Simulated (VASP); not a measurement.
# TlSbO2 (R-3m) in VASP: a series of runs

Runs on TlSbO2. Level: PBE. Tasks: single point.

Program: VASP 6.6.1. These are calculated values, not measurements. Logs are shortened: lines on timing, memory, paths and dates and some standing lists are left out, and cuts for length are marked.

## (1) The cell of the first run

The structure is trigonal, space group R-3m (No. 166). Conventional cell: a = 3.472 Å, b = 3.472 Å, c = 19.319 Å, α = 90.00°, β = 90.00°, γ = 120.00°. Within 3.8 Å of Tl (site symmetry -3m) lie 6 O at 2.87 Å and 6 Tl at 3.47 Å and 6 Sb at 3.79 Å. Within 3.1 Å of Sb (site symmetry -3m) lie 6 O at 2.32 Å. O (site symmetry 3m) has 3 Sb at 2.32 Å and 3 Tl at 2.87 Å and 3 O at 3.08 Å within 3.1 Å.

## (2) Single point, PBE (16.81 Å³/atom)

Input file INCAR:

```
SYSTEM = TlSbO2
PREC = Accurate ; ENCUT = 520
EDIFF = 1E-6 ; ISMEAR = -1
SIGMA = 0.02 ; LREAL = .False.
LASPH = .True. ; NELM = 80
ALGO = Normal ; ISIF = 2
LWAVE = .False. ; LCHARG = .False.
GGA = PE ; NBANDS = 23
```

Input file KPOINTS:

```
regular mesh
0
Gamma
  8 8 8
  0 0 0
```

Input file POSCAR:

```
TlSbO2
1.0
    1.7362324168      1.0024142532      6.4397522128
   -1.7362324168      1.0024142532      6.4397522128
    0.0000000000     -2.0048285064      6.4397522128
Tl Sb O
1 1 2
Direct
    1.0000000000      0.0000000000      0.0000000000
    0.5000000000      0.5000000000      0.5000000000
    0.2271168170      0.2271168170      0.2271168170
    0.7728831830      0.7728831830      0.7728831830
```

Potentials or basis: VASP PAW PBE potentials, release 64 (Tl_d, Sb, O).

Command:

```console
> cat potpaw_PBE.64/Tl_d/POTCAR potpaw_PBE.64/Sb/POTCAR potpaw_PBE.64/O/POTCAR > POTCAR
> mpirun -np 1 vasp_std > vasp.out
```

OUTCAR:

```text
SYSTEM = TlSbO2
   PREC = Accurate
   ENCUT = 520
   EDIFF = 1E-6
   ISMEAR = -1
   LREAL = .False.
   LASPH = .True.
   NELM = 80
   ISIF = 2
   GGA = PE

 ion  position               nearest neighbor table
   1  0.000  0.000  0.000-   4 2.87   3 2.87   4 2.87   4 2.87   3 2.87   3 2.87   2 3.79   2 3.79
                             2 3.79   2 3.79   2 3.79   2 3.79
   2  0.500  0.500  0.500-   3 2.32   4 2.32   3 2.32   3 2.32   4 2.32   4 2.32   1 3.79   1 3.79
                             1 3.79   1 3.79   1 3.79   1 3.79
   3  0.227  0.227  0.227-   2 2.32   2 2.32   2 2.32   1 2.87   1 2.87   1 2.87
   4  0.773  0.773  0.773-   2 2.32   2 2.32   2 2.32   1 2.87   1 2.87   1 2.87

  LATTYP: Found a trigonal (rhomboedric) cell.
 ALAT       =     6.7446086545
 COS(alpha) =     0.8674645046

  Lattice vectors:

 A1 = (   1.7362324168,   1.0024142532,   6.4397522128)
 A2 = (  -1.7362324168,   1.0024142532,   6.4397522128)
 A3 = (   0.0000000000,  -2.0048285064,   6.4397522128)

Analysis of symmetry for initial positions (statically):
=====================================================================
 Subroutine PRICEL returns:
 Original cell was already a primitive cell.

 Routine SETGRP: Setting up the symmetry group for a
 trigonal (rhombohedral) supercell.

 Subroutine GETGRP returns: Found 12 space group operations
 (whereof 12 operations were pure point group operations)
 out of a pool of 12 trial point group operations.

The static configuration has the point symmetry D_3d.

Analysis of symmetry for dynamics (positions and initial velocities):
=====================================================================
 Subroutine PRICEL returns:
 Original cell was already a primitive cell.

 Routine SETGRP: Setting up the symmetry group for a
 trigonal (rhombohedral) supercell.

 Subroutine GETGRP returns: Found 12 space group operations
 (whereof 12 operations were pure point group operations)
 out of a pool of 12 trial point group operations.

The dynamic configuration has the point symmetry D_3d.

 Subroutine INISYM returns: Found 12 space group operations
 (whereof 12 operations are pure point group operations),
 and found     1 'primitive' translations

----------------------------------------------------------------------------------------

                                     Primitive cell

  volume of cell :      67.2474

  direct lattice vectors                    reciprocal lattice vectors
     1.736232417  1.002414253  6.439752213     0.287979878  0.166265260  0.051761826
    -1.736232417  1.002414253  6.439752213    -0.287979878  0.166265260  0.051761826
     0.000000000 -2.004828506  6.439752213     0.000000000 -0.332530520  0.051761826

  length of vectors
     6.744608655  6.744608655  6.744608654     0.336535041  0.336535041  0.336535041

  position of ions in fractional coordinates (direct lattice)
     0.000000000  0.000000000  0.000000000
     0.500000000  0.500000000  0.500000000
     0.227116817  0.227116817  0.227116817
     0.772883183  0.772883183  0.772883183

  ion indices of the primitive-cell ions
   primitive index   ion index
                 1           1
                 2           2
                 3           3
                 4           4

----------------------------------------------------------------------------------------

 KPOINTS: regular mesh

Automatic generation of k-mesh.
 Grid dimensions read from file:
 generate k-points for:    8    8    8

 Generating k-lattice:

  Cartesian coordinates                     Fractional coordinates (reciprocal lattice)
     0.035997485  0.020783158  0.006470228     0.125000000  0.000000000 -0.000000000
    -0.035997485  0.020783158  0.006470228     0.000000000  0.125000000 -0.000000000
     0.000000000 -0.041566315  0.006470228    -0.000000000 -0.000000000  0.125000000

  Length of vectors
     0.042066880  0.042066880  0.042066880

  Shift w.r.t. Gamma in fractional coordinates (k-lattice)
     0.000000000  0.000000000  0.000000000

 Subroutine IBZKPT returns following result:
 ===========================================

 Found     65 irreducible k-points:

 Following reciprocal coordinates:
            Coordinates               Weight
  0.000000  0.000000  0.000000      1.000000
  0.125000 -0.000000  0.000000      6.000000
  0.250000 -0.000000  0.000000      6.000000
  0.375000 -0.000000  0.000000      6.000000
  0.500000 -0.000000  0.000000      3.000000
  0.125000  0.125000  0.000000      6.000000
[... 16 lines left out ...]
  0.250000  0.125000  0.125000      6.000000
  0.375000  0.125000  0.125000      6.000000
 [... further k-points ...]
   k-points           NKPTS =     65   k-points in BZ     NKDIM =     65   number of bands    NBANDS=     23
   number of dos      NEDOS =    301   number of ions     NIONS =      4
   total plane-waves  NPLWV = 125000
   dimension x,y,z NGX =    50 NGY =   50 NGZ =   50
   dimension x,y,z NGXF=   100 NGYF=  100 NGZF=  100
   ions per type =               1   1   2
   NGX,Y,Z   is equivalent  to a cutoff of  12.32, 12.32, 12.32 a.u.
   NGXF,Y,Z  is equivalent  to a cutoff of  24.65, 24.65, 24.65 a.u.
 SYSTEM =  TlSbO2
   PREC   = accura    normal or accurate (medium, high low for compatibility)
   ISTART =      0    job   : 0-new  1-cont  2-samecut
   ICHARG =      2    charge: 1-file 2-atom 10-const
   ISPIN  =      1    spin polarized calculation?
   LNONCOLLINEAR =      F non collinear calculations
   LSORBIT =      F    spin-orbit coupling
   LASPH  =      T    aspherical Exc in radial PAW
   ENCUT  =  520.0 eV  38.22 Ry    6.18 a.u.  12.54 12.54 12.54*2*pi/ulx,y,z
   NELM   =     80;   NELMIN=  2; NELMDL= -5     # of ELM steps
   EDIFF  = 0.1E-05   stopping-criterion for ELM
   LREAL  =      F    real-space projection
   EDIFFG = 0.1E-04   stopping-criterion for IOM
   NSW    =      0    number of steps for IOM
   IBRION =     -1    ionic relax: 0-MD 1-quasi-New 2-CG
   NFREE  =      0    steps in history (QN), initial steepest desc. (CG)
   ISIF   =      2    stress and relaxation
   ISYM   =      2    0-nonsym 1-usesym 2-fastsym
   POTIM  = 0.5000    time-step for ionic-motion
   TEBEG  =    0.0;   TEEND  =   0.0 temperature during run
   PSTRESS=    0.0 pullay stress
   NELECT =      30.0000    total number of electrons
   NUPDOWN=      -1.0000    fix difference up-down
   EMIN   =  10.00;   EMAX   =-10.00  energy-range for DOS
   EFERMI =   0.00;   METHOD = LEGACY
   ISMEAR =    -1;   SIGMA  =   0.02  broadening in eV -4-tet -1-fermi 0-gaus
   EFERMI_NEDOS =   21; number of points for ismear=-14 and -15
   IALGO  =     38    algorithm
   IMIX   =      4    mixing-type and parameters
     AMIX     =   0.40;   BMIX     =  1.00
     AMIX_MAG =   1.60;   BMIX_MAG =  1.00
  volume/ion in A,a.u.               =      16.81       113.45
  Fermi-wavevector in a.u.,A,eV,Ry     =   1.250902  2.363863 21.289808  1.564757
  Thomas-Fermi vector in A             =   2.384875
   LORBIT       =      0    0 simple, 1 ext, 2 COOP (PROOUT), +10 PAW based schemes
   GGA     = PE    functional components
   LHFCALC =     F    Hartree Fock is set to
   AEXX    =    0.0000 exact exchange contribution
   IVDW    =     0    specifies the selected vdW correction
   LEPSILON=     F    determine dielectric tensor
   LRPA    =     F    only Hartree local field effects (RPA)
 non-spin polarized calculation
  energy-cutoff  :      520.00
  volume of cell :       67.25
 maximum number of plane-waves:      1836
   NGX = 25   NGY = 25   NGZ = 25

 number of electron      30.0000001 magnetization

 Free energy of the ion-electron system (eV)
  ---------------------------------------------------
  ext. energy  EPLUGINS =         0.00000000
  ---------------------------------------------------
  free energy    TOTEN  =       -19.39127748 eV

  energy without entropy =      -19.38973674  energy(sigma->0) =      -19.39050711

 E-fermi :   7.1891     XC(G=0): -10.5948

 val. band max:        7.1839913016   @ k =  -0.3750   0.3750   0.0000
 cond. band min:       7.2301500893   @ k =  -0.3750  -0.3750   0.1250
 fundamental gap:      0.0461587877
 Fermi energy:         7.1890541871

 k-point     1 :       0.0000    0.0000    0.0000
  band No.  band energies     occupation
      1     -12.0909      2.00000
      2     -10.8934      2.00000
      3      -4.2806      2.00000
      4      -4.2150      2.00000
      5      -4.2150      2.00000
      6      -3.8770      2.00000
[... 15 lines left out ...]
     22      17.2463      0.00000
     23      17.9298      0.00000

 k-point     2 :       0.1250   -0.0000    0.0000
  band No.  band energies     occupation
      1     -11.9779      2.00000
      2     -10.8540      2.00000
      3      -4.2631      2.00000
      4      -4.1938      2.00000
      5      -4.1540      2.00000
      6      -3.9119      2.00000
[... 15 lines left out ...]
     22      16.1709      0.00000
     23      17.2916      0.00000

 k-point     3 :       0.2500   -0.0000    0.0000
  band No.  band energies     occupation
      1     -11.6756      2.00000
      2     -10.7682      2.00000
      3      -4.3319      2.00000
      4      -4.0593      2.00000
      5      -4.0031      2.00000
      6      -3.9958      2.00000
[... 15 lines left out ...]
     22      15.0446      0.00000
     23      17.5579      0.00000
[... 495 lines left out ...]
 k-point    23 :       0.2500    0.1250    0.1250
  band No.  band energies     occupation
      1     -11.9706      2.00000
      2     -10.8645      2.00000
      3      -4.2648      2.00000
      4      -4.1928      2.00000
      5      -4.1540      2.00000
      6      -3.9152      2.00000
[... 15 lines left out ...]
     22      16.0226      0.00000
     23      17.6167      0.00000

 k-point    24 :       0.3750    0.1250    0.1250
  band No.  band energies     occupation
      1     -11.6704      2.00000
      2     -10.7741      2.00000
      3      -4.3370      2.00000
      4      -4.0582      2.00000
      5      -4.0059      2.00000
      6      -4.0032      2.00000
[... 15 lines left out ...]
     22      14.8459      0.00000
     23      18.3538      0.00000

 [... further k-points ...]

------------------------ aborting loop because EDIFF is reached ----------------------------------------

  FORCE on cell =-STRESS in cart. coord.  units (eV):
  Direction    XX          YY          ZZ          XY          YZ          ZX
  --------------------------------------------------------------------------------------
  -------------------------------------------------------------------------------------
  Total        2.2674687      2.2674687      2.1716481      0.0000000     -0.0000000     -0.0000000
  in kB       54.0227114     54.0227114     51.7397742      0.0000000     -0.0000000     -0.0000000
  external PRESSURE =      53.2617324 kB  Pullay stress =       0.0000000 kB

 VOLUME and BASIS-vectors are now :
 -----------------------------------------------------------------------------
  energy-cutoff  :      520.00
  volume of cell :       67.25
      direct lattice vectors                 reciprocal lattice vectors
     1.736232417  1.002414253  6.439752213     0.287979878  0.166265260  0.051761826
    -1.736232417  1.002414253  6.439752213    -0.287979878  0.166265260  0.051761826
     0.000000000 -2.004828506  6.439752213     0.000000000 -0.332530520  0.051761826

 POSITION                                       TOTAL-FORCE (eV/Angst)
 -----------------------------------------------------------------------------------
      0.00000      0.00000      0.00000         0.000000     -0.000000     -0.000000
      0.00000      0.00000      9.65963        -0.000000     -0.000000      0.000000
      0.00000      0.00000      4.38773         0.000000      0.000000      0.173778
      0.00000      0.00000     14.93153         0.000000     -0.000000     -0.173778
 -----------------------------------------------------------------------------------
    total drift:                                0.000000      0.000000      0.000000

  FREE ENERGIE OF THE ION-ELECTRON SYSTEM (eV)
  ---------------------------------------------------
  free  energy   TOTEN  =       -19.3912774797 eV

  energy  without entropy=      -19.3897367370  energy(sigma->0) =      -19.39050711
```

It took 2 min on 1 thread of Intel Xeon 6975P-C (Granite Rapids), shared host; peak memory 0.42 GiB.

Results:

* Free energy: -19.3913 eV
* Pressure: 5.3 GPa
* Largest force: 0.174 eV/Å
* Band gap on the k mesh: zero (bands 15 and 16 overlap by 0.21 eV)

Forces in eV/Å, atoms in the order of the input:
```
Tl   0.000  0.000  0.000
Sb   0.000  0.000  0.000
O    0.000  0.000  0.174
O    0.000  0.000 -0.174
```

Stress tensor (GPa, compression positive):
```
5.40 0.00 0.00
0.00 5.40 0.00
0.00 0.00 5.17
```

Caveat: the cell stands under pressure; spin-orbit coupling is left out, which moves the levels of the heavy elements.

## (3) Single point, PBE

This run uses another cell than the first one, of 17.34 Å³/atom.

Input file INCAR:

```
SYSTEM = TlSbO2
PREC = Accurate
ENCUT = 520
EDIFF = 1E-6
ISMEAR = -1
SIGMA = 0.02
LREAL = .False.
LASPH = .True.
NELM = 80
ALGO = Normal
ISIF = 2
LWAVE = .False.
LCHARG = .False.
GGA = PE
NBANDS = 23
```

KPOINTS is that of step 2.

Input file POSCAR:

```
TlSbO2
1.0
    1.7581217897      1.0150520886      6.4759405796
   -1.7581217897      1.0150520886      6.4759405796
    0.0000000000     -2.0301041771      6.4759405796
Tl Sb O
1 1 2
Direct
    1.0000000000      0.0000000000      0.0000000000
    0.5000000000      0.5000000000      0.5000000000
    0.2271237174      0.2271237174      0.2271237174
    0.7728762826      0.7728762826      0.7728762826
```

Potentials or basis: VASP PAW PBE potentials, release 64 (Tl_d, Sb, O).

Command:

```console
> cat potpaw_PBE.64/Tl_d/POTCAR potpaw_PBE.64/Sb/POTCAR potpaw_PBE.64/O/POTCAR > POTCAR
> mpirun -np 1 vasp_std > vasp.out
```

OUTCAR:

```text
SYSTEM = TlSbO2
   PREC = Accurate
   ENCUT = 520
   EDIFF = 1E-6
   ISMEAR = -1
   LREAL = .False.
   LASPH = .True.
   NELM = 80
   ISIF = 2
   GGA = PE

 ion  position               nearest neighbor table
   1  0.000  0.000  0.000-   4 2.89   4 2.89   3 2.89   3 2.89   4 2.89   3 2.89   2 3.82   2 3.82
                             2 3.82   2 3.82   2 3.82   2 3.82
   2  0.500  0.500  0.500-   3 2.35   3 2.35   4 2.35   4 2.35   3 2.35   4 2.35   1 3.82   1 3.82
                             1 3.82   1 3.82   1 3.82   1 3.82
[... 826 lines left out ...]
  Direction    XX          YY          ZZ          XY          YZ          ZX
  --------------------------------------------------------------------------------------
  -------------------------------------------------------------------------------------
  Total        0.9456852      0.9456852      1.0330814     -0.0000000      0.0000000     -0.0000000
  in kB       21.8507211     21.8507211     23.8700720     -0.0000000      0.0000000     -0.0000000
  external PRESSURE =      22.5238381 kB  Pullay stress =       0.0000000 kB

 VOLUME and BASIS-vectors are now :
 -----------------------------------------------------------------------------
  energy-cutoff  :      520.00
  volume of cell :       69.34
      direct lattice vectors                 reciprocal lattice vectors
     1.758121790  1.015052089  6.475940580     0.284394405  0.164195186  0.051472574
    -1.758121790  1.015052089  6.475940580    -0.284394405  0.164195186  0.051472574
     0.000000000 -2.030104177  6.475940580     0.000000000 -0.328390372  0.051472574

 POSITION                                       TOTAL-FORCE (eV/Angst)
 -----------------------------------------------------------------------------------
      0.00000      0.00000      0.00000        -0.000000      0.000000      0.000000
      0.00000      0.00000      9.71391         0.000000     -0.000000      0.000000
      0.00000      0.00000      4.41252         0.000000      0.000000      0.086426
      0.00000      0.00000     15.01530         0.000000     -0.000000     -0.086426
 -----------------------------------------------------------------------------------
    total drift:                                0.000000      0.000000     -0.000000

  FREE ENERGIE OF THE ION-ELECTRON SYSTEM (eV)
  ---------------------------------------------------
  free  energy   TOTEN  =       -19.4423809433 eV

  energy  without entropy=      -19.4413935052  energy(sigma->0) =      -19.44188722
```

stdout:

```text
POSCAR found type information on POSCAR TlSbO
 POSCAR found :  3 types and       4 ions
 scaLAPACK will be used
 LDA part: xc-table for (Slater+PW92), standard interpolation
 POSCAR, INCAR and KPOINTS ok, starting setup
 FFT: planning ... GRIDC
 FFT: planning ... GRID_SOFT
 FFT: planning ... GRID
 WAVECAR not read
 entering main loop
```

It took 1.8 min on 1 thread of Intel Xeon 6975P-C (Granite Rapids), shared host; peak memory 0.41 GiB.

What came out:

| Item | Value |
| --- | --- |
| Free energy | -19.4424 eV |
| Pressure | 2.3 GPa |
| Largest force | 0.086 eV/Å |
| Band gap on the k mesh | zero (bands 15 and 16 overlap by 0.16 eV) |

Forces on the atoms (eV/Å):
```
Tl   0.000  0.000  0.000
Sb   0.000  0.000  0.000
O    0.000  0.000  0.086
O    0.000  0.000 -0.086
```

Caveat: spin-orbit coupling is left out, which moves the levels of the heavy elements.

## (4) Single point, PBE (17.35 Å³/atom)

This run uses another cell than the first one, of 17.35 Å³/atom.

Input file INCAR:

```
SYSTEM = TlSbO2
ALGO = Normal
EDIFF = 1E-7
ENCUT = 520
GGA = PE
ISIF = 2
ISMEAR = -1
LASPH = .TRUE.
LCHARG = .FALSE.
LREAL = .FALSE.
LWAVE = .FALSE.
NBANDS = 23
NELM = 60
PREC = Accurate
SIGMA = 0.02
```

Input file KPOINTS:

```
k-points
0
G
  8 8 8
  0 0 0
```

Input file POSCAR:

```
TlSbO2
1.0
    1.7545098906      1.0129667577      6.5075440600
   -1.7545098906      1.0129667577      6.5075440600
    0.0000000000     -2.0259335153      6.5075440600
Tl Sb O
1 1 2
Direct
    1.0000000000      0.0000000000      0.0000000000
    0.5000000000      0.5000000000      0.5000000000
    0.2271168170      0.2271168170      0.2271168170
    0.7728831830      0.7728831830      0.7728831830
```

Command:

```console
> cat potpaw_PBE.64/Tl_d/POTCAR potpaw_PBE.64/Sb/POTCAR potpaw_PBE.64/O/POTCAR > POTCAR
> mpirun -np 1 vasp_std > vasp.out
```

Wall time 2.9 min (1 thread of Intel Xeon 6975P-C (Granite Rapids), shared host); peak memory 0.42 GiB.

Results (log left out):

```
Free energy            : -19.4432 eV
Pressure               : 2.2 GPa
Largest force          : 0.079 eV/Å
Band gap on the k mesh : zero (bands 15 and 16 overlap by 0.14 eV)
```

Forces in eV/Å, atoms in the order of the input:
```
Tl   0.000  0.000  0.000
Sb   0.000  0.000  0.000
O    0.000  0.000  0.079
O    0.000  0.000 -0.079
```

Stress tensor (GPa, compression positive):
```
2.26 0.00 0.00
0.00 2.26 0.00
0.00 0.00 2.10
```

Levels at points of the mesh, in eV from the Fermi level:
```tsv
k point	band 11	band 12	band 13	band 14	band 15	band 16	band 17	band 18	band 19	band 20
(0.00, 0.00, 0.00)	-3.25	-3.25	-2.98	-2.98	-0.45	-0.17	4.43	4.43	5.89	9.61
(0.50, 0.00, 0.00)	-4.53	-3.61	-2.95	-2.47	-0.99	0.77	2.17	4.64	4.98	5.54
(0.50, 0.50, 0.00)	-4.48	-4.05	-2.79	-2.59	-0.63	0.14	2.97	4.59	5.20	5.70
(0.50, 0.50, 0.50)	-3.21	-3.03	-3.03	-2.57	-1.62	0.99	4.26	4.60	4.60	8.82
```

Caveat: spin-orbit coupling is left out, which moves the levels of the heavy elements.

## (5) Overview

| cell | gap on the mesh (eV) | pressure (GPa) | largest force (eV/Å) |
| --- | --- | --- | --- |
| a = 6.745 Å, angles 29.8°, 4 atoms | none | 5.3 | 0.17 |
| a = 6.787 Å, angles 30.0°, 4 atoms | none | 2.3 | 0.09 |
| a = 6.816 Å, angles 29.8°, 4 atoms | none | 2.2 | 0.08 |

Alike in all rows: task single point; level PBE; potentials or basis VASP PAW PBE potentials, release 64 (Tl_d, Sb, O); no spin polarisation; k mesh 8 × 8 × 8; cutoff (eV) 520; smearing fermi-dirac 0.02 eV.

Caveats: spin-orbit coupling is left out, which moves the levels of the heavy elements; the cell stands under pressure (at least some runs).

Total energies depend on the potentials used, so only differences within one code and one set of settings carry meaning.

The gap in the log of VASP goes by the Fermi energy; the results here count the filled bands.